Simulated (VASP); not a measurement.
# Al7O12 in VASP: single point with PBE

Aim: the single point of Al7O12 with PBE.

Everything below comes from runs of VASP 6.6.1. Logs are shortened: lines on timing, memory, paths and dates and some standing lists are left out, and cuts for length are marked.

### Step 1. The cell of the first run

The cell holds a slab with vacuum, 19 atoms: a = 4.811 Å, b = 4.811 Å, c = 28.000 Å, α = 90.00°, β = 90.00°, γ = 120.00°.

### Step 2. Single point, PBE

Input file INCAR:

```
SYSTEM = Al7O12
PREC = Accurate
ENCUT = 520
EDIFF = 1E-6
ISMEAR = 0
SIGMA = 0.05
LREAL = .FALSE.
LASPH = .TRUE.
NELM = 120
ALGO = Normal
ISIF = 2
LWAVE = .FALSE.
LCHARG = .FALSE.
LDIPOL = .TRUE.
IDIPOL = 3
DIPOL = 0.5 0.5 0.356
GGA = PE
NBANDS = 62
GGA_COMPAT = .FALSE.
NELMDL = -8
```

Input file KPOINTS:

```
regular mesh
0
G
  9 9 1
  0 0 0
```

Input file POSCAR:

```
Al7O12
1.0
    4.8111003134      0.0000000000      0.0000000000
   -2.4055501567      4.1665350613      0.0000000000
    0.0000000000      0.0000000000     27.9996128791
Al O
7 12
Direct
    0.3229160017      0.6666727482      0.2408535077
    0.9895822135      0.0000059099      0.2757691651
    0.6562490561      0.3333388847      0.2854444219
    0.3229178664      0.6666723539      0.3534413478
   -0.0104153731      0.0000076922      0.3699503483
    0.6562520913      0.3333413746      0.4335822793
    0.3229157775      0.6666733429      0.4472217369
    0.6715629179      0.0251018913      0.2444570191
    0.9644865131      0.6568898491      0.2444571625
    0.3326985584      0.3180259109      0.2444572295
    0.9908459397      0.3122773411      0.3218211449
    0.6773142445      0.6889967233      0.3218212626
    0.3005918962     -0.0012566259      0.3218213326
    0.3172539261      0.3547667761      0.4009793180
    0.6348241625      0.9729164782      0.4009797078
    0.0166750592      0.6723373534      0.4009796327
    0.5585685109      0.5408743413      0.4848672891
    0.4487135166      0.0281247875      0.4848673917
    0.9614672912      0.4310174476      0.4848672989
```

Potentials or basis: VASP PAW PBE potentials, release 64 (Al, O).

Launch:

```console
$ cat potpaw_PBE.64/Al/POTCAR potpaw_PBE.64/O/POTCAR > POTCAR
$ mpirun -np 1 vasp_std > vasp.out
```

OUTCAR:

```text
SYSTEM = Al7O12
   PREC = Accurate
   ENCUT = 520
   EDIFF = 1E-6
   ISMEAR = 0
   LREAL = .FALSE.
   LASPH = .TRUE.
   NELM = 120
   ISIF = 2
   GGA = PE
   NELMDL = -8

 ion  position               nearest neighbor table
   1  0.323  0.667  0.241-   8 1.70   9 1.70  10 1.70   2 2.94   2 2.94   2 2.94   3 3.05   3 3.05
                             3 3.05   4 3.15
   2  0.990  0.000  0.276-   8 1.82  10 1.82   9 1.82  12 1.98  11 1.98  13 1.98   5 2.64   3 2.79
                             3 2.79   3 2.79   1 2.94   1 2.94   1 2.94
   3  0.656  0.333  0.285-  10 1.91   9 1.91   8 1.91  12 1.95  13 1.95  11 1.95   2 2.79   2 2.79
                             2 2.79   1 3.05   1 3.05   1 3.05
   4  0.323  0.667  0.353-  11 1.88  13 1.88  12 1.88  14 2.00  16 2.00  15 2.00   7 2.63   5 2.82
                             5 2.82   5 2.82   1 3.15
   5  0.990  0.000  0.370-  14 1.86  15 1.86  16 1.86  13 2.02  11 2.02  12 2.02   2 2.64   4 2.82
                             4 2.82   4 2.82   6 3.30   6 3.30   6 3.30
   6  0.656  0.333  0.434-  16 1.92  15 1.92  14 1.92  17 1.94  19 1.94  18 1.94   7 2.80   7 2.80
                             7 2.80   5 3.30   5 3.30   5 3.30
   7  0.323  0.667  0.447-  19 1.86  17 1.86  18 1.86  16 1.97  15 1.97  14 1.97   4 2.63   6 2.80
                             6 2.80   6 2.80
   8  0.672  0.025  0.244-   1 1.70   2 1.82   3 1.91
   9  0.964  0.657  0.244-   1 1.70   2 1.82   3 1.91
  10  0.333  0.318  0.244-   1 1.70   2 1.82   3 1.91
  11  0.991  0.312  0.322-   4 1.88   3 1.95   2 1.98   5 2.02
  12  0.677  0.689  0.322-   4 1.88   3 1.95   2 1.98   5 2.02
  13  0.301  0.999  0.322-   4 1.88   3 1.95   2 1.98   5 2.02
  14  0.317  0.355  0.401-   5 1.86   6 1.92   7 1.97   4 2.00
  15  0.635  0.973  0.401-   5 1.86   6 1.92   7 1.97   4 2.00
  16  0.017  0.672  0.401-   5 1.86   6 1.92   7 1.97   4 2.00
  17  0.559  0.541  0.485-   7 1.86   6 1.94
  18  0.449  0.028  0.485-   7 1.86   6 1.94
  19  0.961  0.431  0.485-   7 1.86   6 1.94

  LATTYP: Found a hexagonal cell.
 ALAT       =     4.8111003134
 C/A-ratio  =     5.8197940295

  Lattice vectors:

 A1 = (   4.8111003134,   0.0000000000,   0.0000000000)
 A2 = (  -2.4055501567,   4.1665350613,   0.0000000000)
 A3 = (   0.0000000000,   0.0000000000,  27.9996128791)

Analysis of symmetry for initial positions (statically):
=====================================================================
 Subroutine PRICEL returns:
 Original cell was already a primitive cell.

 Routine SETGRP: Setting up the symmetry group for a
 hexagonal supercell.

 Subroutine GETGRP returns: Found  3 space group operations
 (whereof  1 operations were pure point group operations)
 out of a pool of 24 trial point group operations.

The static configuration has the point symmetry C_1 .
 The point group associated with its full space group is C_3 .

Analysis of symmetry for dynamics (positions and initial velocities):
=====================================================================
 Subroutine PRICEL returns:
 Original cell was already a primitive cell.

 Routine SETGRP: Setting up the symmetry group for a
 hexagonal supercell.

 Subroutine GETGRP returns: Found  3 space group operations
 (whereof  1 operations were pure point group operations)
 out of a pool of 24 trial point group operations.

The dynamic configuration has the point symmetry C_1 .
 The point group associated with its full space group is C_3 .

 Subroutine INISYM returns: Found  3 space group operations
 (whereof  1 operations are pure point group operations),
 and found     1 'primitive' translations

----------------------------------------------------------------------------------------

                                     Primitive cell

  volume of cell :     561.2695

  direct lattice vectors                    reciprocal lattice vectors
     4.811100313  0.000000000  0.000000000     0.207852660  0.120003790  0.000000000
    -2.405550157  4.166535061  0.000000000     0.000000000  0.240007581  0.000000000
     0.000000000  0.000000000 27.999612879     0.000000000  0.000000000  0.035714779

  length of vectors
     4.811100313  4.811100287 27.999612879     0.240007579  0.240007581  0.035714779

  position of ions in fractional coordinates (direct lattice)
     0.322916002  0.666672748  0.240853508
     0.989582214  0.000005910  0.275769165
     0.656249056  0.333338885  0.285444422
     0.322917866  0.666672354  0.353441348
     0.989584627  0.000007692  0.369950348
     0.656252091  0.333341375  0.433582279
[... 11 lines left out ...]
     0.448713517  0.028124787  0.484867392
     0.961467291  0.431017448  0.484867299

  ion indices of the primitive-cell ions
   primitive index   ion index
                 1           1
                 2           2
                 3           3
                 4           4
                 5           5
                 6           6
[... 11 lines left out ...]
                18          18
                19          19

----------------------------------------------------------------------------------------

 KPOINTS: regular mesh

Automatic generation of k-mesh.
 Grid dimensions read from file:
 generate k-points for:    9    9    1

 Generating k-lattice:

  Cartesian coordinates                     Fractional coordinates (reciprocal lattice)
     0.023094740  0.013333754  0.000000000     0.111111111 -0.000000000  0.000000000
     0.000000000  0.026667509  0.000000000     0.000000000  0.111111111  0.000000000
     0.000000000  0.000000000  0.035714779     0.000000000  0.000000000  1.000000000

  Length of vectors
     0.026667509  0.026667509  0.035714779

  Shift w.r.t. Gamma in fractional coordinates (k-lattice)
     0.000000000  0.000000000  0.000000000

 Subroutine IBZKPT returns following result:
 ===========================================

 Found     15 irreducible k-points:

 Following reciprocal coordinates:
            Coordinates               Weight
  0.000000  0.000000  0.000000      1.000000
  0.111111  0.000000  0.000000      6.000000
  0.222222 -0.000000  0.000000      6.000000
  0.333333  0.000000  0.000000      6.000000
  0.444444 -0.000000  0.000000      6.000000
  0.111111  0.111111  0.000000      6.000000
  0.222222  0.111111  0.000000      6.000000
 -0.222222  0.333333  0.000000      6.000000
  0.333333  0.111111  0.000000      6.000000
 -0.333333  0.444444  0.000000      6.000000
  0.444444  0.111111  0.000000      6.000000
  0.222222  0.222222  0.000000      6.000000
  0.333333  0.222222  0.000000      6.000000
 -0.333333 -0.444444  0.000000      6.000000
  0.333333  0.333333  0.000000      2.000000
   k-points           NKPTS =     15   k-points in BZ     NKDIM =     15   number of bands    NBANDS=     62
   number of dos      NEDOS =    301   number of ions     NIONS =     19
   total plane-waves  NPLWV = 272160
   dimension x,y,z NGX =    36 NGY =   36 NGZ =  210
   dimension x,y,z NGXF=    72 NGYF=   72 NGZF=  420
   ions per type =               7  12
   NGX,Y,Z   is equivalent  to a cutoff of  12.44, 12.44, 12.47 a.u.
   NGXF,Y,Z  is equivalent  to a cutoff of  24.88, 24.88, 24.94 a.u.
 SYSTEM =  Al7O12
   PREC   = accura    normal or accurate (medium, high low for compatibility)
   ISTART =      0    job   : 0-new  1-cont  2-samecut
   ICHARG =      2    charge: 1-file 2-atom 10-const
   ISPIN  =      1    spin polarized calculation?
   LNONCOLLINEAR =      F non collinear calculations
   LSORBIT =      F    spin-orbit coupling
   LASPH  =      T    aspherical Exc in radial PAW
   ENCUT  =  520.0 eV  38.22 Ry    6.18 a.u.   8.95  8.95 52.06*2*pi/ulx,y,z
   NELM   =    120;   NELMIN=  2; NELMDL= -8     # of ELM steps
   EDIFF  = 0.1E-05   stopping-criterion for ELM
   LREAL  =      F    real-space projection
   EDIFFG = 0.1E-04   stopping-criterion for IOM
   NSW    =      0    number of steps for IOM
   IBRION =     -1    ionic relax: 0-MD 1-quasi-New 2-CG
   NFREE  =      0    steps in history (QN), initial steepest desc. (CG)
   ISIF   =      2    stress and relaxation
   ISYM   =      2    0-nonsym 1-usesym 2-fastsym
   POTIM  = 0.5000    time-step for ionic-motion
   TEBEG  =    0.0;   TEEND  =   0.0 temperature during run
   PSTRESS=    0.0 pullay stress
   NELECT =      93.0000    total number of electrons
   NUPDOWN=      -1.0000    fix difference up-down
   EMIN   =  10.00;   EMAX   =-10.00  energy-range for DOS
   EFERMI =   0.00;   METHOD = LEGACY
   ISMEAR =     0;   SIGMA  =   0.05  broadening in eV -4-tet -1-fermi 0-gaus
   EFERMI_NEDOS =   21; number of points for ismear=-14 and -15
   IALGO  =     38    algorithm
   IMIX   =      4    mixing-type and parameters
     AMIX     =   0.40;   BMIX     =  1.00
     AMIX_MAG =   1.60;   BMIX_MAG =  1.00
  volume/ion in A,a.u.               =      29.54       199.35
  Fermi-wavevector in a.u.,A,eV,Ry     =   0.899177  1.699199 11.000579  0.808520
  Thomas-Fermi vector in A             =   2.021979
   LORBIT       =      0    0 simple, 1 ext, 2 COOP (PROOUT), +10 PAW based schemes
   GGA     = PE    functional components
   LHFCALC =     F    Hartree Fock is set to
   AEXX    =    0.0000 exact exchange contribution
   IVDW    =     0    specifies the selected vdW correction
   LEPSILON=     F    determine dielectric tensor
   LRPA    =     F    only Hartree local field effects (RPA)
 non-spin polarized calculation
 Gauss-broadening in eV      SIGMA  =   0.05
  energy-cutoff  :      520.00
  volume of cell :      561.27
 maximum number of plane-waves:     15177
   NGX = 17   NGY = 17   NGZ =105

 number of electron      93.0000017 magnetization

 dipolmoment           0.000000      0.000000      0.397623 electrons x Angstroem

 Free energy of the ion-electron system (eV)
  ---------------------------------------------------
  ext. energy  EPLUGINS =         0.00000000
  ---------------------------------------------------
  free energy    TOTEN  =      -131.09647197 eV

  energy without entropy =     -131.09456378  energy(sigma->0) =     -131.09551788

 E-fermi :  -3.6773     XC(G=0):  -3.9241

 val. band max:       -3.8322876746   @ k =   0.3333   0.3333   0.0000
 cond. band min:      -3.6508140820   @ k =   0.2222   0.2222   0.0000
 fundamental gap:      0.1814735926
 Fermi energy:        -3.6772963255

 k-point     1 :       0.0000    0.0000    0.0000
  band No.  band energies     occupation
      1     -23.0719      2.00000
      2     -22.4587      2.00000
      3     -21.5741      2.00000
      4     -21.1532      2.00000
      5     -20.8414      2.00000
      6     -20.8413      2.00000
[... 50 lines left out ...]
     57       6.0714      0.00000
     58       6.1848      0.00000

 k-point     2 :       0.1111    0.0000    0.0000
  band No.  band energies     occupation
      1     -23.0186      2.00000
      2     -22.4130      2.00000
      3     -21.5414      2.00000
      4     -21.1374      2.00000
      5     -20.9078      2.00000
      6     -20.8810      2.00000
[... 50 lines left out ...]
     57       5.9772      0.00000
     58       6.1633      0.00000
[... 730 lines left out ...]
     57       5.3140      0.00000
     58       5.4657      0.00000

 k-point    15 :       0.3333    0.3333    0.0000
  band No.  band energies     occupation
      1     -21.9850      2.00000
      2     -21.9674      2.00000
      3     -21.6733      2.00000
      4     -21.4673      2.00000
      5     -21.3636      2.00000
      6     -21.2410      2.00000
[... 50 lines left out ...]
     57       5.2875      0.00000
     58       5.3898      0.00000
 [bands above 58 left out]

------------------------ aborting loop because EDIFF is reached ----------------------------------------

 vacuum level on the upper side and lower side of the slab       (xc-potential included)         1.600        -1.920

  FORCE on cell =-STRESS in cart. coord.  units (eV):
  Direction    XX          YY          ZZ          XY          YZ          ZX
  --------------------------------------------------------------------------------------
  -------------------------------------------------------------------------------------
  Total        3.2012820      3.2012819     -0.0837208     -0.0000007      0.0000000     -0.0000000
  in kB        9.1382499      9.1382498     -0.2389861     -0.0000021      0.0000000     -0.0000000
  external PRESSURE =       6.0125045 kB  Pullay stress =       0.0000000 kB

 VOLUME and BASIS-vectors are now :
 -----------------------------------------------------------------------------
  energy-cutoff  :      520.00
  volume of cell :      561.27
      direct lattice vectors                 reciprocal lattice vectors
     4.811100313  0.000000000  0.000000000     0.207852660  0.120003790  0.000000000
    -2.405550157  4.166535061  0.000000000     0.000000000  0.240007581  0.000000000
     0.000000000  0.000000000 27.999612879     0.000000000  0.000000000  0.035714779

 POSITION                                       TOTAL-FORCE (eV/Angst)
 -----------------------------------------------------------------------------------
     -0.05013      2.77772      6.74380         0.000000      0.000000     -0.047375
      4.76097      0.00002      7.72143         0.000000      0.000000     -0.021583
      2.35542      1.38887      7.99233         0.000000      0.000000     -0.020966
     -0.05012      2.77771      9.89622         0.000000      0.000000      0.004924
      4.76097      0.00003     10.35847         0.000000      0.000000      0.010540
      2.35543      1.38888     12.14014         0.000000      0.000000     -0.012524
[... 11 lines left out ...]
      2.09115      0.11718     13.57610        -0.003683      0.014234      0.012911
      3.58888      1.79585     13.57610        -0.010485     -0.010306      0.012911
 -----------------------------------------------------------------------------------
    total drift:                               -0.086242     -0.002607     -0.000623

  FREE ENERGIE OF THE ION-ELECTRON SYSTEM (eV)
  ---------------------------------------------------
  free  energy   TOTEN  =      -131.0964719717 eV

  energy  without entropy=     -131.0945637789  energy(sigma->0) =     -131.09551788

 vacuum level on the upper side and lower side of the slab         5.684         2.096
```

It took 39 min on 1 thread of Intel Xeon 8259CL, shared host; peak memory 0.78 GiB.

What came out:

| Property | Result |
| --- | --- |
| Free energy | -131.0965 eV |
| Largest force | 0.047 eV/Å |
| Band gap on the k mesh | zero (an odd number of electrons rules out a gap without spin polarisation) |

Forces on the atoms (eV/Å):
```
Al   0.000  0.000 -0.047
Al   0.000  0.000 -0.022
Al   0.000  0.000 -0.021
Al   0.000  0.000  0.005
Al   0.000  0.000  0.011
Al   0.000  0.000 -0.013
Al   0.000  0.000 -0.006
O    0.007  0.015  0.016
O   -0.016 -0.002  0.016
O    0.009 -0.013  0.016
O   -0.001 -0.003  0.006
O    0.003  0.000  0.006
O   -0.002  0.002  0.006
O    0.001 -0.004 -0.004
O    0.003  0.003 -0.004
O   -0.004  0.001 -0.004
O    0.014 -0.004  0.013
O   -0.004  0.014  0.013
O   -0.010 -0.010  0.013
```

Levels at points of the mesh, in eV from the Fermi level:
```csv
k point,band 45,band 46,band 47,band 48,band 49,band 50
"(0.00, 0.00, 0.00)",-0.66,0.28,0.45,0.45,4.20,5.76
```

Caveat: an odd number of electrons without spin polarisation forces a metal; a magnetic or distorted state may lie lower.
